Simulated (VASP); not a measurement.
The system is AlAs5.

```
Al As
1.0
     5.75472    0.00000    0.00000
    -2.87736    4.98374    0.00000
     0.00000    0.00000    5.49185
Al As
1 5
Cartesian
  0.0000 0.0000 2.7459
  2.8774 1.6612 2.7459
  0.0000 0.0000 0.0000
  1.4295 2.4972 0.0000
  0.0000 4.9732 0.0000
  -1.4295 2.4972 0.0000
```

The cell was generated, and may not be a known phase.

```yaml
Program: VASP 6.6.1
Task: relaxation of cell and atoms
Functional: PBE
Potentials_or_basis: VASP PAW PBE potentials, release 64 (Al, As)
Cutoff: 500 eV
k_mesh: 3 × 3 × 3
Occupations: gaussian, width 0.2 eV
Spin: no spin polarisation
```

At the start: pressure -3.6 GPa; volume 26.25 Å³/atom.

Problem. How do energy, volume and symmetry change on relaxing?

Solution. Over 12 steps the energy falls by 131.7 meV/atom and the volume is 23.54 Å³/atom (-10.3 %); space group P-6m2 (No. 187, to 0.1 Å) before and after.

Step by step:
```csv
step,energy change (eV),largest force (eV/Å),pressure (GPa),volume (Å³)
1,0.0000,0.0315,-3.63,157.51
2,-0.4066,0.0048,-0.60,144.22
3,-0.5061,0.0812,2.19,136.70
4,-0.6356,0.2370,1.89,137.37
5,-0.6422,0.1980,1.83,137.30
6,-0.6632,0.1331,-0.83,143.01
7,-0.6670,0.1486,-0.12,141.36
8,-0.6711,0.1758,-0.14,141.30
9,-0.6865,0.2488,-0.17,141.13
10,-0.7282,0.3242,-0.11,140.77
11,-0.7881,0.0108,0.65,140.05
12,-0.7901,0.0757,0.28,141.23
```

Final structure:
```
CELL_PARAMETERS angstrom
5.90238 0.00000 0.00000
-2.95119 5.11161 0.00000
0.00000 0.00000 4.68113
ATOMIC_POSITIONS crystal
Al 0.00000 0.00000 0.50000
As 0.66667 0.33333 0.50000
As 0.00000 0.00000 0.00000
As 0.47985 0.52015 0.00000
As 0.47985 0.95970 0.00000
As 0.04030 0.52015 0.00000
```

Caveat: the k points lie up to 0.45 Å⁻¹ apart in the final cell, too coarse for converged energies and pressures of a metal; the relaxation stopped at a loose force limit of 0.08 eV/Å, so its end isn't a converged minimum.

Time and hardware: the PBE cell relaxation behind this (6 atoms in its input) took 5.5 min of wall time on one MPI rank of Intel Xeon (Emerald Rapids). Launch command: `mpirun -np 1 vasp_std > vasp.out`. The host was shared with other jobs.
